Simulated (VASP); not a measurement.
# Si47P (a cell with a defect) in VASP: single point with PBE

Aim: the single point of Si47P (a cell with a defect) with PBE.

Everything below comes from runs of VASP 6.6.1. Logs are shortened: lines on timing, memory, paths and dates and some standing lists are left out, and cuts for length are marked.

## (1) The cell of the first run

The cell holds a defect, 48 atoms: a = 11.005 Å, b = 9.385 Å, c = 11.494 Å, α = 90.00°, β = 121.48°, γ = 115.24°.

## (2) Single point, PBE

INCAR

```
SYSTEM = Si47P
ALGO = Normal
EDIFF = 1E-7
ENCUT = 520
GGA = PE
ISIF = 2
ISMEAR = -1
LASPH = .True.
LCHARG = .True.
LELF = .True.
LREAL = Auto
LUSENCCL = .False.
LVHAR = .True.
LWAVE = .False.
NBANDS = 126
NELECT = 192.0
NELM = 100
PREC = Accurate
SIGMA = 0.01
```

KPOINTS

```
k-points
0
Gamma
  3 3 2
  0 0 0
```

POSCAR

```
Si47P
1.0
   -3.3180000000      3.3180000000      9.9540000000
    6.6360000000     -6.6360000000      0.0000000000
    6.6360000000      6.6360000000     -6.6360000000
P Si
1 47
Direct
    0.1337333333      0.0668666667      0.1003000000
    0.1337333333      0.0668666667      0.6003000000
    0.4670666667      0.7335333333      0.1003000000
    0.4670666667      0.7335333333      0.6003000000
    0.8004000000      0.4002000000      0.1003000000
    0.8004000000      0.4002000000      0.6003000000
    0.1666666667      0.8333333333      0.1497000000
    0.1666666667      0.8333333333      0.6497000000
    0.5000000000      0.5000000000      0.1497000000
    0.5000000000      0.5000000000      0.6497000000
    0.8333333333      0.1666666667      0.1497000000
    0.8333333333      0.1666666667      0.6497000000
    0.2664666667      0.2335333333      0.0000000000
    0.2664666667      0.2335333333      0.5000000000
    0.5998000000      0.9002000000      0.0000000000
    0.5998000000      0.9002000000      0.5000000000
    0.9331333333      0.5668666667      0.0000000000
    0.9331333333      0.5668666667      0.5000000000
    0.0998000000      0.1996000000      0.2500000000
    0.0998000000      0.1996000000      0.7500000000
    0.4331333333      0.8662666667      0.2500000000
    0.4331333333      0.8662666667      0.7500000000
    0.7664666667      0.5329333333      0.2500000000
    0.7664666667      0.5329333333      0.7500000000
    0.5329333333      0.2664666667      0.3997000000
    0.5329333333      0.2664666667      0.8997000000
    0.8662666667      0.9331333333      0.3997000000
    0.8662666667      0.9331333333      0.8997000000
    0.1996000000      0.5998000000      0.3997000000
    0.1996000000      0.5998000000      0.8997000000
    0.1666666667      0.8333333333      0.3503000000
    0.1666666667      0.8333333333      0.8503000000
    0.5000000000      0.5000000000      0.3503000000
    0.5000000000      0.5000000000      0.8503000000
    0.8333333333      0.1666666667      0.3503000000
    0.8333333333      0.1666666667      0.8503000000
    0.4002000000      0.0998000000      0.0000000000
    0.4002000000      0.0998000000      0.5000000000
    0.7335333333      0.7664666667      0.0000000000
    0.7335333333      0.7664666667      0.5000000000
    0.0668666667      0.4331333333      0.0000000000
    0.0668666667      0.4331333333      0.5000000000
    0.2335333333      0.4670666667      0.2500000000
    0.2335333333      0.4670666667      0.7500000000
    0.5668666667      0.1337333333      0.2500000000
    0.5668666667      0.1337333333      0.7500000000
    0.9002000000      0.8004000000      0.2500000000
    0.9002000000      0.8004000000      0.7500000000
```

Potentials or basis: VASP PAW PBE potentials, release 64 (P, Si).

On the command line:

```sh
$ cat potpaw_PBE.64/P/POTCAR potpaw_PBE.64/Si/POTCAR > POTCAR
$ mpirun -np 1 vasp_std > vasp.out
```

OUTCAR:

```text
SYSTEM = Si47P
   EDIFF = 1E-7
   ENCUT = 520
   GGA = PE
   ISIF = 2
   ISMEAR = -1
   LASPH = .True.
   LREAL = Auto
   NELECT = 192.0
   NELM = 100
   PREC = Accurate

 ion  position               nearest neighbor table
   1  0.134  0.067  0.100-  28 2.31  19 2.39  13 2.39   7 2.39
   2  0.134  0.067  0.600-  27 2.31  20 2.39  14 2.39   8 2.39
   3  0.467  0.734  0.100-  30 2.31   9 2.39  15 2.39  21 2.39
   4  0.467  0.734  0.600-  29 2.31  10 2.39  16 2.39  22 2.39
   5  0.800  0.400  0.100-  26 2.31  11 2.39  23 2.39  17 2.39
   6  0.800  0.400  0.600-  25 2.31  12 2.39  24 2.39  18 2.39
[... 40 lines left out ...]
  47  0.900  0.800  0.250-  23 2.31  27 2.39  39 2.39  31 2.39
  48  0.900  0.800  0.750-  24 2.31  28 2.39  40 2.39  32 2.39

  LATTYP: Found a body centered orthorhombic cell.
 ALAT       =     9.3847211999
 B/A-ratio  =     1.2247448714
 C/A-ratio  =     1.7320508076

  Lattice vectors:

 A1 = (   3.3180000000,   9.9540000000,   3.3180000000)
 A2 = (   3.3180000000,  -3.3180000000,   9.9540000000)
 A3 = (   3.3180000000,  -3.3180000000,  -9.9540000000)

Analysis of symmetry for initial positions (statically):
=====================================================================
 Subroutine PRICEL returns:
 Original cell was already a primitive cell.

 Routine SETGRP: Setting up the symmetry group for a
 body centered orthorhombic supercell.

 Subroutine GETGRP returns: Found  1 space group operations
 (whereof  1 operations were pure point group operations)
 out of a pool of  8 trial point group operations.

The static configuration has the point symmetry C_1 .

Analysis of symmetry for dynamics (positions and initial velocities):
=====================================================================
 Subroutine PRICEL returns:
 Original cell was already a primitive cell.

 Routine SETGRP: Setting up the symmetry group for a
 body centered orthorhombic supercell.

 Subroutine GETGRP returns: Found  1 space group operations
 (whereof  1 operations were pure point group operations)
 out of a pool of  8 trial point group operations.

The dynamic configuration has the point symmetry C_1 .

 Subroutine INISYM returns: Found  1 space group operations
 (whereof  1 operations are pure point group operations),
 and found     1 'primitive' translations

----------------------------------------------------------------------------------------

                                     Primitive cell

  volume of cell :     876.6786

  direct lattice vectors                    reciprocal lattice vectors
    -3.318000000  3.318000000  9.954000000     0.050231063  0.050231063  0.100462126
     6.636000000 -6.636000000  0.000000000     0.100462126 -0.050231063  0.050231063
     6.636000000  6.636000000 -6.636000000     0.075346594  0.075346594  0.000000000

  length of vectors
    11.004561054  9.384721200 11.493889159     0.123040473  0.123040473  0.106556176

  position of ions in fractional coordinates (direct lattice)
     0.133733333  0.066866667  0.100300000
     0.133733333  0.066866667  0.600300000
     0.467066667  0.733533333  0.100300000
     0.467066667  0.733533333  0.600300000
     0.800400000  0.400200000  0.100300000
     0.800400000  0.400200000  0.600300000
[... 40 lines left out ...]
     0.900200000  0.800400000  0.250000000
     0.900200000  0.800400000  0.750000000

  ion indices of the primitive-cell ions
   primitive index   ion index
                 1           1
                 2           2
                 3           3
                 4           4
                 5           5
                 6           6
[... 40 lines left out ...]
                47          47
                48          48

[... 24 lines left out ...]
|           W    W   A  A   R    R  NN   N  II  NN   N  G    G  !!!           |
|           W    W  A    A  R    R  N N  N  II  N N  N  G       !!!           |
|           W WW W  AAAAAA  RRRRR   N  N N  II  N  N N  G  GGG   !            |
|           WW  WW  A    A  R   R   N   NN  II  N   NN  G    G                |
|           W    W  A    A  R    R  N    N  II  N    N   GGGG   !!!           |
|                                                                             |
|     Your reciprocal lattice and k-lattice belong to different lattice       |
|     classes:                                                                |
|                                                                             |
|        The reciprocal lattice is face-centered orthorhombic,                |
|        whereas your k-lattice is base-centered monoclinic.                  |
|                                                                             |
|     Results are often still useful ...                                      |
|                                                                             |
 -----------------------------------------------------------------------------

 WARNING: IBZKPT: internal override: KBLOWUP is changed to .FALSE.
      ... skipping the blow-up phase ...

 Subroutine IBZKPT returns following result:
 ===========================================

 Found     10 irreducible k-points:

 Following reciprocal coordinates:
            Coordinates               Weight
  0.000000  0.000000  0.000000      1.000000
  0.333333  0.000000  0.000000      2.000000
  0.000000  0.333333  0.000000      2.000000
  0.333333  0.333333  0.000000      2.000000
 -0.333333  0.333333  0.000000      2.000000
  0.000000  0.000000  0.500000      1.000000
  0.333333  0.000000  0.500000      2.000000
  0.000000  0.333333  0.500000      2.000000
  0.333333  0.333333  0.500000      2.000000
 -0.333333  0.333333  0.500000      2.000000
   k-points           NKPTS =     10   k-points in BZ     NKDIM =     10   number of bands    NBANDS=    126
   number of dos      NEDOS =    301   number of ions     NIONS =     48
   total plane-waves  NPLWV = 529200
   dimension x,y,z NGX =    84 NGY =   70 NGZ =   90
   dimension x,y,z NGXF=   168 NGYF=  140 NGZF=  180
   ions per type =               1  47
   NGX,Y,Z   is equivalent  to a cutoff of  12.69, 12.40, 13.02 a.u.
   NGXF,Y,Z  is equivalent  to a cutoff of  25.38, 24.80, 26.03 a.u.
 SYSTEM =  Si47P
   PREC   = accura    normal or accurate (medium, high low for compatibility)
   ISTART =      0    job   : 0-new  1-cont  2-samecut
   ICHARG =      2    charge: 1-file 2-atom 10-const
   ISPIN  =      1    spin polarized calculation?
   LNONCOLLINEAR =      F non collinear calculations
   LSORBIT =      F    spin-orbit coupling
   LASPH  =      T    aspherical Exc in radial PAW
   ENCUT  =  520.0 eV  38.22 Ry    6.18 a.u.  20.46 17.45 21.37*2*pi/ulx,y,z
   NELM   =    100;   NELMIN=  2; NELMDL= -5     # of ELM steps
   EDIFF  = 0.1E-06   stopping-criterion for ELM
   LREAL  =      T    real-space projection
   EDIFFG = 0.1E-05   stopping-criterion for IOM
   NSW    =      0    number of steps for IOM
   IBRION =     -1    ionic relax: 0-MD 1-quasi-New 2-CG
   NFREE  =      0    steps in history (QN), initial steepest desc. (CG)
   ISIF   =      2    stress and relaxation
   ISYM   =      2    0-nonsym 1-usesym 2-fastsym
   POTIM  = 0.5000    time-step for ionic-motion
   TEBEG  =    0.0;   TEEND  =   0.0 temperature during run
   PSTRESS=    0.0 pullay stress
   NELECT =     192.0000    total number of electrons
   NUPDOWN=      -1.0000    fix difference up-down
   EMIN   =  10.00;   EMAX   =-10.00  energy-range for DOS
   EFERMI =   0.00;   METHOD = LEGACY
   ISMEAR =    -1;   SIGMA  =   0.01  broadening in eV -4-tet -1-fermi 0-gaus
   EFERMI_NEDOS =   21; number of points for ismear=-14 and -15
   IALGO  =     38    algorithm
   IMIX   =      4    mixing-type and parameters
     AMIX     =   0.40;   BMIX     =  1.00
     AMIX_MAG =   1.60;   BMIX_MAG =  1.00
  volume/ion in A,a.u.               =      18.26       123.25
  Fermi-wavevector in a.u.,A,eV,Ry     =   0.986798  1.864779 13.248960  0.973771
  Thomas-Fermi vector in A             =   2.118206
   LORBIT       =      0    0 simple, 1 ext, 2 COOP (PROOUT), +10 PAW based schemes
   GGA     = PE    functional components
   LHFCALC =     F    Hartree Fock is set to
   AEXX    =    0.0000 exact exchange contribution
   IVDW    =     0    specifies the selected vdW correction
   LEPSILON=     F    determine dielectric tensor
   LRPA    =     F    only Hartree local field effects (RPA)
 non-spin polarized calculation
  energy-cutoff  :      520.00
  volume of cell :      876.68
 maximum number of plane-waves:     23651
 NGX is ok and might be reduce to    84

 number of electron     191.9999999 magnetization

 Free energy of the ion-electron system (eV)
  ---------------------------------------------------
  ext. energy  EPLUGINS =         0.00000000
  ---------------------------------------------------
  free energy    TOTEN  =      -259.88432122 eV

  energy without entropy =     -259.88122582  energy(sigma->0) =     -259.88277352

 E-fermi :   7.0874     XC(G=0):  -9.9453

 val. band max:        7.0782780905   @ k =   0.3333   0.0000   0.0000
 cond. band min:       7.0946492124   @ k =   0.3333   0.0000   0.0000
 fundamental gap:      0.0163711219
 Fermi energy:         7.0873634513

 k-point     1 :       0.0000    0.0000    0.0000
  band No.  band energies     occupation
      1      -5.9011      2.00000
      2      -5.0332      2.00000
      3      -4.1236      2.00000
      4      -4.0848      2.00000
      5      -4.0670      2.00000
      6      -3.8844      2.00000
[... 1099 lines left out ...]
    107       8.3461      0.00000
    108       8.4339      0.00000
 [bands above 108 left out]

------------------------ aborting loop because EDIFF is reached ----------------------------------------

  FORCE on cell =-STRESS in cart. coord.  units (eV):
  Direction    XX          YY          ZZ          XY          YZ          ZX
  --------------------------------------------------------------------------------------
  -------------------------------------------------------------------------------------
  Total       -4.6083701     -4.0401942     -3.6034622      0.3595190      0.4317568      0.3462030
  in kB       -8.4220448     -7.3836726     -6.5855215      0.6570403      0.7890588      0.6327047
  external PRESSURE =      -7.4637463 kB  Pullay stress =       0.0000000 kB

 VOLUME and BASIS-vectors are now :
 -----------------------------------------------------------------------------
  energy-cutoff  :      520.00
  volume of cell :      876.68
      direct lattice vectors                 reciprocal lattice vectors
    -3.318000000  3.318000000  9.954000000     0.050231063  0.050231063  0.100462126
     6.636000000 -6.636000000  0.000000000     0.100462126 -0.050231063  0.050231063
     6.636000000  6.636000000 -6.636000000     0.075346594  0.075346594  0.000000000

 POSITION                                       TOTAL-FORCE (eV/Angst)
 -----------------------------------------------------------------------------------
      0.66559      0.66559      0.66559        -0.044406     -0.046234     -0.027137
      3.98359      3.98359     -2.65241         0.095933      0.182954      0.159930
      3.98359     -2.65241      3.98359         0.136306      0.119155      0.146428
      7.30159      0.66559      0.66559         0.163455      0.161025      0.200097
      0.66559      0.66559      7.30159         0.190861      0.136845      0.164696
      3.98359      3.98359      3.98359         0.149172      0.137023      0.162932
[... 40 lines left out ...]
      3.98359     -0.66559      7.30159         0.180423     -0.190751      0.164847
      7.30159      2.65241      3.98359         0.096347     -0.136213      0.246624
 -----------------------------------------------------------------------------------
    total drift:                               -0.000120      0.000230      0.000131

  FREE ENERGIE OF THE ION-ELECTRON SYSTEM (eV)
  ---------------------------------------------------
  free  energy   TOTEN  =      -259.8843212217 eV

  energy  without entropy=     -259.8812258176  energy(sigma->0) =     -259.88277352
```

Run time: 5.7 min. Hardware: 1 × NVIDIA H100 80GB with 1 thread of AMD EPYC 7R13 (Zen 3), shared host; peak memory 2.1 GiB.

Results:

| Property | Result |
| --- | --- |
| Free energy | -259.8843 eV |
| Largest force | 0.414 eV/Å |

Forces in eV/Å, atoms in the order of the input:
```
P   -0.044 -0.046 -0.027
Si   0.096  0.183  0.160
Si   0.136  0.119  0.146
Si   0.163  0.161  0.200
Si   0.191  0.137  0.165
Si   0.149  0.137  0.163
Si  -0.054 -0.194  0.103
Si  -0.163 -0.171  0.172
Si  -0.068 -0.139  0.102
Si  -0.158 -0.183  0.220
Si  -0.284 -0.198  0.117
Si  -0.143 -0.173  0.181
Si   0.076 -0.071 -0.220
Si   0.101 -0.074 -0.179
Si   0.143 -0.180 -0.192
Si   0.194 -0.158 -0.214
Si   0.081 -0.314 -0.257
Si   0.175 -0.153 -0.191
Si  -0.201  0.094 -0.087
Si  -0.211  0.083 -0.303
Si  -0.150  0.099 -0.095
Si  -0.140  0.151 -0.205
Si  -0.208  0.219 -0.170
Si  -0.180  0.150 -0.175
Si  -0.102 -0.107 -0.117
Si  -0.103 -0.202 -0.169
Si  -0.140 -0.157 -0.178
Si   0.144  0.139  0.120
Si  -0.213 -0.087 -0.153
Si  -0.164 -0.159 -0.160
Si   0.235  0.081 -0.193
Si   0.162  0.183 -0.192
Si   0.171  0.195 -0.183
Si   0.127  0.144 -0.172
Si   0.159  0.210 -0.133
Si   0.237  0.065 -0.169
Si  -0.162  0.261  0.125
Si  -0.163  0.200  0.220
Si  -0.124  0.238  0.129
Si  -0.155  0.116  0.176
Si  -0.130  0.169  0.270
Si  -0.179  0.156  0.125
Si   0.094 -0.154  0.291
Si   0.241 -0.132  0.199
Si   0.157 -0.180  0.200
Si   0.130 -0.127  0.139
Si   0.180 -0.191  0.165
Si   0.096 -0.136  0.247
```

Caveat: the cell carries a net charge on a neutralising background, which shifts energy and pressure; the cell is charged against a uniform background, so pressure and absolute levels hang on convention.
